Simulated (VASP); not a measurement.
# MnO2 in VASP: further runs

The runs below take MnO2 through single point, relaxation of cell and atoms, with PBE, LDA, RPBE+D3(BJ), PBEsol.

Program: VASP 6.6.1. These are calculated values, not measurements. Logs are shortened: lines on timing, memory, paths and dates and some standing lists are left out, and cuts for length are marked.

**1. The cell of the first run**

Symmetry: P-3m1, No. 164, trigonal system. Conventional cell: a = 2.857 Å, b = 2.857 Å, c = 4.601 Å, α = 90.00°, β = 90.00°, γ = 120.00°. Within 2.5 Å of Mn (site symmetry -3m) lie 6 O at 1.90 Å. O (site symmetry 3m) has 3 Mn at 1.90 Å and 3 O at 2.51 Å within 2.6 Å.

**2. Single point, PBE**

INCAR

```
  PREC = Accurate
  ENCUT = 700
  EDIFF = 1E-6
  ISMEAR = -1
  SIGMA = 0.05
  LREAL = F
  LASPH = T
  NELM = 120
  ALGO = Normal
  ISIF = 2
  LWAVE = F
  LCHARG = T
  GGA = PE
  LELF = T
  LVHAR = T
  NBANDS = 20
  GGA_COMPAT = F
```

KPOINTS

```
regular mesh
0
Gamma
  11 11 6
```

POSCAR

```
MnO2
1.0
    2.8565781804      0.0000000000      0.0000000000
   -1.4282890902      2.4738692722      0.0000000000
    0.0000000000      0.0000000000      4.6013740589
Mn O
1 2
Direct
    0.0000000000      0.0000000000      0.5000000000
    0.3333333333      0.6666666667      0.7062925700
    0.6666666667      0.3333333333      0.2937074300
```

Potentials or basis: VASP PAW PBE potentials, release 64 (Mn_sv, O).

Run with:

```
> cat potpaw_PBE.64/Mn_sv/POTCAR potpaw_PBE.64/O/POTCAR > POTCAR
> mpirun -np 1 vasp_std > vasp.out
```

OUTCAR:

```text
PREC = Accurate
   ENCUT = 700
   EDIFF = 1E-6
   ISMEAR = -1
   LREAL = F
   LASPH = T
   NELM = 120
   ISIF = 2
   GGA = PE

 ion  position               nearest neighbor table
   1  0.000  0.000  0.500-   2 1.90   3 1.90   3 1.90   2 1.90   3 1.90   2 1.90
   2  0.333  0.667  0.706-   1 1.90   1 1.90   1 1.90
   3  0.667  0.333  0.294-   1 1.90   1 1.90   1 1.90

  LATTYP: Found a hexagonal cell.
 ALAT       =     2.8565781804
 C/A-ratio  =     1.6107992739

  Lattice vectors:

 A1 = (   2.8565781804,   0.0000000000,   0.0000000000)
 A2 = (  -1.4282890902,   2.4738692722,   0.0000000000)
 A3 = (   0.0000000000,   0.0000000000,   4.6013740589)

Analysis of symmetry for initial positions (statically):
=====================================================================
 Subroutine PRICEL returns:
 Original cell was already a primitive cell.

 Routine SETGRP: Setting up the symmetry group for a
 hexagonal supercell.

 Subroutine GETGRP returns: Found 12 space group operations
 (whereof 12 operations were pure point group operations)
 out of a pool of 24 trial point group operations.

The static configuration has the point symmetry D_3d.

Analysis of symmetry for dynamics (positions and initial velocities):
=====================================================================
 Subroutine PRICEL returns:
 Original cell was already a primitive cell.

 Routine SETGRP: Setting up the symmetry group for a
 hexagonal supercell.

 Subroutine GETGRP returns: Found 12 space group operations
 (whereof 12 operations were pure point group operations)
 out of a pool of 24 trial point group operations.

The dynamic configuration has the point symmetry D_3d.

 Subroutine INISYM returns: Found 12 space group operations
 (whereof 12 operations are pure point group operations),
 and found     1 'primitive' translations

----------------------------------------------------------------------------------------

                                     Primitive cell

  volume of cell :      32.5170

  direct lattice vectors                    reciprocal lattice vectors
     2.856578180  0.000000000  0.000000000     0.350069187  0.202112539  0.000000000
    -1.428289090  2.473869272  0.000000000     0.000000000  0.404225078  0.000000000
     0.000000000  0.000000000  4.601374059     0.000000000  0.000000000  0.217326387

  length of vectors
     2.856578180  2.856578180  4.601374059     0.404225078  0.404225078  0.217326387

  position of ions in fractional coordinates (direct lattice)
     0.000000000  0.000000000  0.500000000
     0.333333333  0.666666667  0.706292570
     0.666666667  0.333333333  0.293707430

  ion indices of the primitive-cell ions
   primitive index   ion index
                 1           1
                 2           2
                 3           3

----------------------------------------------------------------------------------------

 KPOINTS: regular mesh

Automatic generation of k-mesh.
 Grid dimensions read from file:
 generate k-points for:   11   11    6

 Generating k-lattice:

  Cartesian coordinates                     Fractional coordinates (reciprocal lattice)
     0.031824472  0.018373867  0.000000000     0.090909091  0.000000000  0.000000000
     0.000000000  0.036747734  0.000000000     0.000000000  0.090909091  0.000000000
     0.000000000  0.000000000  0.036221065     0.000000000  0.000000000  0.166666667

  Length of vectors
     0.036747734  0.036747734  0.036221065

  Shift w.r.t. Gamma in fractional coordinates (k-lattice)
     0.000000000  0.000000000  0.000000000

 Subroutine IBZKPT returns following result:
 ===========================================

 Found     84 irreducible k-points:

 Following reciprocal coordinates:
            Coordinates               Weight
  0.000000  0.000000  0.000000      1.000000
  0.090909  0.000000  0.000000      6.000000
  0.181818  0.000000  0.000000      6.000000
  0.272727  0.000000  0.000000      6.000000
  0.363636  0.000000  0.000000      6.000000
  0.454545  0.000000  0.000000      6.000000
[... 16 lines left out ...]
  0.000000  0.272727  0.166667      6.000000
  0.363636  0.000000  0.166667      6.000000
 [... further k-points ...]
   k-points           NKPTS =     84   k-points in BZ     NKDIM =     84   number of bands    NBANDS=     20
   number of dos      NEDOS =    301   number of ions     NIONS =      3
   total plane-waves  NPLWV =  31360
   dimension x,y,z NGX =    28 NGY =   28 NGZ =   40
   dimension x,y,z NGXF=    56 NGYF=   56 NGZF=   80
   ions per type =               1   2
   NGX,Y,Z   is equivalent  to a cutoff of  16.30, 16.30, 14.45 a.u.
   NGXF,Y,Z  is equivalent  to a cutoff of  32.59, 32.59, 28.90 a.u.
 SYSTEM =  unknown system
   PREC   = accura    normal or accurate (medium, high low for compatibility)
   ISTART =      0    job   : 0-new  1-cont  2-samecut
   ICHARG =      2    charge: 1-file 2-atom 10-const
   ISPIN  =      1    spin polarized calculation?
   LNONCOLLINEAR =      F non collinear calculations
   LSORBIT =      F    spin-orbit coupling
   LASPH  =      T    aspherical Exc in radial PAW
   ENCUT  =  700.0 eV  51.45 Ry    7.17 a.u.   6.16  6.16  9.93*2*pi/ulx,y,z
   NELM   =    120;   NELMIN=  2; NELMDL= -5     # of ELM steps
   EDIFF  = 0.1E-05   stopping-criterion for ELM
   LREAL  =      F    real-space projection
[... 7 lines left out ...]
   TEBEG  =    0.0;   TEEND  =   0.0 temperature during run
   PSTRESS=    0.0 pullay stress
   NELECT =      27.0000    total number of electrons
   NUPDOWN=      -1.0000    fix difference up-down
   EMIN   =  10.00;   EMAX   =-10.00  energy-range for DOS
   EFERMI =   0.00;   METHOD = LEGACY
   ISMEAR =    -1;   SIGMA  =   0.05  broadening in eV -4-tet -1-fermi 0-gaus
   EFERMI_NEDOS =   21; number of points for ismear=-14 and -15
   IALGO  =     38    algorithm
   IMIX   =      4    mixing-type and parameters
     AMIX     =   0.40;   BMIX     =  1.00
     AMIX_MAG =   1.60;   BMIX_MAG =  1.00
  volume/ion in A,a.u.               =      10.84        73.15
  Fermi-wavevector in a.u.,A,eV,Ry     =   1.538719  2.907757 32.213913  2.367656
  Thomas-Fermi vector in A             =   2.645048
   LORBIT       =      0    0 simple, 1 ext, 2 COOP (PROOUT), +10 PAW based schemes
   GGA     = PE    functional components
   LHFCALC =     F    Hartree Fock is set to
   AEXX    =    0.0000 exact exchange contribution
   IVDW    =     0    specifies the selected vdW correction
   LEPSILON=     F    determine dielectric tensor
   LRPA    =     F    only Hartree local field effects (RPA)
 non-spin polarized calculation
  energy-cutoff  :      700.00
  volume of cell :       32.52
 maximum number of plane-waves:      1387
 NGX is ok and might be reduce to    28
   NGX = 13   NGY = 13   NGZ = 19

 number of electron      26.9999998 magnetization

 Free energy of the ion-electron system (eV)
  ---------------------------------------------------
  ext. energy  EPLUGINS =         0.00000000
  ---------------------------------------------------
  free energy    TOTEN  =       -22.84647862 eV

  energy without entropy =      -22.80442143  energy(sigma->0) =      -22.82545003

 E-fermi :   4.6467     XC(G=0): -10.8774

 val. band max:        4.6338011366   @ k =   0.2727   0.1818   0.1667
 cond. band min:       4.6482729312   @ k =   0.3636   0.1818   0.0000
 fundamental gap:      0.0144717946
 Fermi energy:         4.6466949596

 k-point     1 :       0.0000    0.0000    0.0000
  band No.  band energies     occupation
      1     -75.3927      2.00000
      2     -44.1241      2.00000
      3     -44.1241      2.00000
      4     -43.9608      2.00000
      5     -15.3157      2.00000
      6     -13.0728      2.00000
[... 12 lines left out ...]
     19      15.0333      0.00000
     20      19.3306      0.00000

 k-point     2 :       0.0909    0.0000    0.0000
  band No.  band energies     occupation
      1     -75.3911      2.00000
      2     -44.1383      2.00000
      3     -44.1272      2.00000
      4     -43.9583      2.00000
      5     -15.2112      2.00000
      6     -13.1024      2.00000
[... 12 lines left out ...]
     19      15.4491      0.00000
     20      19.3690      0.00000

 k-point     3 :       0.1818    0.0000    0.0000
  band No.  band energies     occupation
      1     -75.3869      2.00000
      2     -44.1767      2.00000
      3     -44.1357      2.00000
      4     -43.9517      2.00000
      5     -14.9208      2.00000
      6     -13.1835      2.00000
[... 12 lines left out ...]
     19      16.4706      0.00000
     20      19.4536      0.00000

 k-point     4 :       0.2727    0.0000    0.0000
  band No.  band energies     occupation
      1     -75.3814      2.00000
      2     -44.2266      2.00000
      3     -44.1469      2.00000
      4     -43.9429      2.00000
      5     -14.5121      2.00000
      6     -13.2956      2.00000
[... 12 lines left out ...]
     19      17.6684      0.00000
     20      19.3321      0.00000

 k-point     5 :       0.3636    0.0000    0.0000
  band No.  band energies     occupation
      1     -75.3763      2.00000
      2     -44.2722      2.00000
      3     -44.1571      2.00000
      4     -43.9349      2.00000
      5     -14.0927      2.00000
      6     -13.4144      2.00000
[... 12 lines left out ...]
     19      18.3964      0.00000
     20      18.6778      0.00000
[... 353 lines left out ...]
      6     -13.2174      2.00000
[... 12 lines left out ...]
     19      16.2769      0.00000
     20      19.2635      0.00000

 k-point    22 :       0.2727    0.0000    0.1667
  band No.  band energies     occupation
      1     -75.3814      2.00000
      2     -44.2266      2.00000
      3     -44.1469      2.00000
      4     -43.9430      2.00000
      5     -14.4831      2.00000
      6     -13.3326      2.00000
[... 12 lines left out ...]
     19      17.4793      0.00000
     20      19.9028      0.00000

 k-point    23 :       0.0000    0.2727    0.1667
  band No.  band energies     occupation
      1     -75.3814      2.00000
      2     -44.2266      2.00000
      3     -44.1469      2.00000
      4     -43.9430      2.00000
      5     -14.4969      2.00000
      6     -13.3126      2.00000
[... 12 lines left out ...]
     19      17.2087      0.00000
     20      19.2401      0.00000

 k-point    24 :       0.3636    0.0000    0.1667
  band No.  band energies     occupation
      1     -75.3763      2.00000
      2     -44.2722      2.00000
      3     -44.1571      2.00000
      4     -43.9350      2.00000
      5     -14.0619      2.00000
      6     -13.4487      2.00000
[... 12 lines left out ...]
     19      18.3030      0.00000
     20      19.0280      0.00000

 [... further k-points ...]

------------------------ aborting loop because EDIFF is reached ----------------------------------------

  FORCE on cell =-STRESS in cart. coord.  units (eV):
  Direction    XX          YY          ZZ          XY          YZ          ZX
  --------------------------------------------------------------------------------------
  -------------------------------------------------------------------------------------
  Total       -1.6526142     -1.6526142     -0.0100802      0.0000000     -0.0000000     -0.0000000
  in kB      -81.4276063    -81.4276063     -0.4966721      0.0000000     -0.0000000     -0.0000000
  external PRESSURE =     -54.4506283 kB  Pullay stress =       0.0000000 kB

 VOLUME and BASIS-vectors are now :
 -----------------------------------------------------------------------------
  energy-cutoff  :      700.00
  volume of cell :       32.52
      direct lattice vectors                 reciprocal lattice vectors
     2.856578180  0.000000000  0.000000000     0.350069187  0.202112539  0.000000000
    -1.428289090  2.473869272  0.000000000     0.000000000  0.404225078  0.000000000
     0.000000000  0.000000000  4.601374059     0.000000000  0.000000000  0.217326387

 POSITION                                       TOTAL-FORCE (eV/Angst)
 -----------------------------------------------------------------------------------
      0.00000      0.00000      2.30069        -0.000000      0.000000      0.000000
     -0.00000      1.64925      3.24992        -0.000000      0.000000     -0.159694
      1.42829      0.82462      1.35146         0.000000     -0.000000      0.159694
 -----------------------------------------------------------------------------------
    total drift:                                0.000000     -0.000000      0.000000

  FREE ENERGIE OF THE ION-ELECTRON SYSTEM (eV)
  ---------------------------------------------------
  free  energy   TOTEN  =       -22.8464786206 eV

  energy  without entropy=      -22.8044214316  energy(sigma->0) =      -22.82545003
```

Wall time 54 s (1 thread of AMD EPYC 9R45 (Zen 5), shared host); peak memory 0.2 GiB.

What came out:

| Property | Result |
| --- | --- |
| Free energy | -22.8465 eV |
| Pressure | -5.4 GPa |
| Largest force | 0.160 eV/Å |
| Band gap on the k mesh | zero (an odd number of electrons rules out a gap without spin polarisation) |

Forces on the atoms (eV/Å):
```
Mn   0.000  0.000  0.000
O    0.000  0.000 -0.160
O    0.000  0.000  0.160
```

Stress tensor (GPa, compression positive):
```
-8.14  0.00  0.00
 0.00 -8.14  0.00
 0.00  0.00 -0.05
```

Caveat: the stress differs along the axes, from -8 to -0 GPa; an odd number of electrons without spin polarisation forces a metal; a magnetic or distorted state may lie lower; the run has no spin polarisation; semilocal functionals often make such compounds metallic where correlation or magnetic order opens a gap, which also shifts bond lengths.

**3. Single point, LDA, collinear spin, ferromagnetic start**

This run uses another cell than the first one, of 10.19 Å³/atom.

INCAR

```
ALGO = Normal ; EDIFF = 1E-6
ENCUT = 700 ; GGA_COMPAT = F
ISIF = 2 ; ISMEAR = -1
ISPIN = 2 ; LASPH = T
LCHARG = F ; LMAXMIX = 4
LORBIT = 11 ; LREAL = F
LWAVE = F ; MAGMOM = 4 0 0
NBANDS = 24 ; NELM = 200
PREC = Accurate ; SIGMA = 0.05
```

KPOINTS

```
k-points
0
Gamma
  11 11 6
```

POSCAR

```
MnO2
1.0
    2.7982643040      0.0000000000      0.0000000000
   -1.3991321520      2.4233679738      0.0000000000
    0.0000000000      0.0000000000      4.5074421091
Mn O
1 2
Direct
    0.0000000000      0.0000000000      0.5000000000
    0.3333333333      0.6666666667      0.7062925700
    0.6666666667      0.3333333333      0.2937074300
```

Potentials or basis: VASP PAW LDA potentials, release 64 (Mn_sv, O).

Run with:

```
> cat potpaw_LDA.64/Mn_sv/POTCAR potpaw_LDA.64/O/POTCAR > POTCAR
> mpirun -np 1 vasp_std > vasp.out
```

Run time: 2.8 min. Hardware: 1 thread of Intel Xeon Platinum 8488C (Sapphire Rapids), shared host; peak memory 0.24 GiB.

It converged, with:

| Item | Value |
| --- | --- |
| Free energy | -26.3023 eV |
| Pressure | 4.4 GPa |
| Largest force | 0.417 eV/Å |
| Band gap on the k mesh | 0.08 eV (least direct gap 0.11 eV) |
| Net moment | 2.99 μB per cell |
| Site moments | Mn +2.62; O +0.09 μB |
| Valence electrons inside the program's atomic spheres | Mn 12.88; O 5.00 |

Forces in eV/Å, atoms in the order of the input:
```
Mn   0.000  0.000  0.000
O    0.000  0.000  0.417
O    0.000  0.000 -0.417
```

Stress tensor (GPa, compression positive):
```
5.16 0.00 0.00
0.00 5.16 0.00
0.00 0.00 2.77
```

Levels at points of the mesh, in eV from the valence-band top:
Spin up:
| k point | band 11 | band 12 | band 13 | band 14 | band 15 | band 16 | band 17 | band 18 | band 19 | band 20 |
| --- | --- | --- | --- | --- | --- | --- | --- | --- | --- | --- |
| (0.00, 0.00, 0.00) | -2.54 | -1.96 | -1.96 | -1.75 | -0.39 | 2.79 | 2.79 | 7.00 | 10.13 | 14.78 |
| (0.00, 0.00, 0.50) | -2.54 | -2.54 | -2.01 | -2.01 | -0.02 | 2.85 | 2.85 | 8.95 | 9.66 | 13.04 |
Spin down:
```tsv
k point	band 8	band 9	band 10	band 11	band 12	band 13	band 14	band 15	band 16	band 17
(0.00, 0.00, 0.00)	-5.86	-5.86	-1.77	-1.77	-1.49	0.09	0.09	1.93	4.16	4.16
(0.00, 0.00, 0.50)	-5.84	-5.33	-3.04	-1.82	-1.82	0.08	0.08	2.13	4.22	4.22
```

Caveat: the cell stands under pressure; a cell with one magnetic atom can't hold antiferromagnetic order, which such compounds often take. A k mesh can miss the band edges.

**4. Single point, LDA, collinear spin, ferromagnetic start**

INCAR

```
SYSTEM = MnO2
PREC     = Accurate       ! precision mode
ENCUT    = 700            ! plane-wave cutoff, eV
EDIFF    = 1E-6           ! SCF threshold, eV
ISMEAR   = -1             ! smearing method
SIGMA    = 0.05           ! smearing width, eV
LREAL    = .False.        ! projectors in reciprocal space
LASPH    = .True.         ! aspherical terms in the spheres
NELM     = 200            ! most SCF steps
ALGO     = Normal         ! electronic algorithm
ISIF     = 2              ! what is computed and relaxed
LWAVE    = .False.        ! write WAVECAR
LCHARG   = .True.         ! write CHGCAR
ISPIN    = 2              ! spin polarisation
MAGMOM   = 4 0 0          ! initial moments
LORBIT   = 11             ! projections on sites
LMAXMIX  = 4              ! l up to which the mixer works
LELF     = .True.         ! ELF
LVHAR    = .True.       
NBANDS   = 24             ! bands
GGA_COMPAT= .False.
```

KPOINTS

```
regular mesh
0
Gamma
  11 11 6
  0 0 0
```

POSCAR

```
MnO2
1.0
    2.8565781804      0.0000000000      0.0000000000
   -1.4282890902      2.4738692722      0.0000000000
    0.0000000000      0.0000000000      4.6013740589
Mn O
1 2
Direct
    0.0000000000      0.0000000000      0.5000000000
    0.3333333333      0.6666666667      0.7062925700
    0.6666666667      0.3333333333      0.2937074300
```

Run with:

```
> cat potpaw_LDA.64/Mn_sv/POTCAR potpaw_LDA.64/O/POTCAR > POTCAR
> mpirun -np 1 vasp_std > vasp.out
```

Wall time 6.4 min (1 thread of Intel Xeon Platinum 8259CL at 2.50GHz (Skylake/Cascade Lake), shared host); peak memory 0.26 GiB.

The run converged. Its results:

* Free energy: -26.2761 eV
* Pressure: -8.8 GPa
* Largest force: 0.531 eV/Å
* Band gap on the k mesh: 0.33 eV (least direct gap 0.36 eV)
* Net moment: 3.00 μB per cell
* Site moments: Mn +2.67; O +0.06 μB
* Valence electrons inside the program's atomic spheres: Mn 12.80; O 4.96

Forces on the atoms (eV/Å):
```
Mn   0.000  0.000  0.000
O    0.000  0.000 -0.531
O    0.000  0.000  0.531
```

Stress tensor (GPa, compression positive):
```
-10.02   0.00   0.00
  0.00 -10.02   0.00
  0.00   0.00  -6.49
```

Levels at points of the mesh, in eV from the valence-band top:
Spin up:
```csv
k point,band 12,band 13,band 14,band 15,band 16,band 17,band 18,band 19
"(0.00, 0.00, 0.00)",-1.69,-1.69,-1.43,-0.35,2.65,2.65,6.73,9.95
"(0.00, 0.00, 0.50)",-2.36,-1.74,-1.74,-0.04,2.70,2.70,8.74,9.15
```
Spin down:
| k point | band 8 | band 9 | band 10 | band 11 | band 12 | band 13 | band 14 | band 15 | band 16 | band 17 |
| --- | --- | --- | --- | --- | --- | --- | --- | --- | --- | --- |
| (0.00, 0.00, 0.00) | -5.30 | -5.30 | -1.55 | -1.55 | -1.23 | 0.33 | 0.33 | 1.99 | 4.02 | 4.02 |
| (0.00, 0.00, 0.50) | -5.28 | -4.85 | -2.63 | -1.59 | -1.59 | 0.33 | 0.33 | 2.14 | 4.07 | 4.07 |

Caveat: the cell stands under tension; a cell with one magnetic atom can't hold antiferromagnetic order, which such compounds often take.

(Continued in part 2 of 2.)
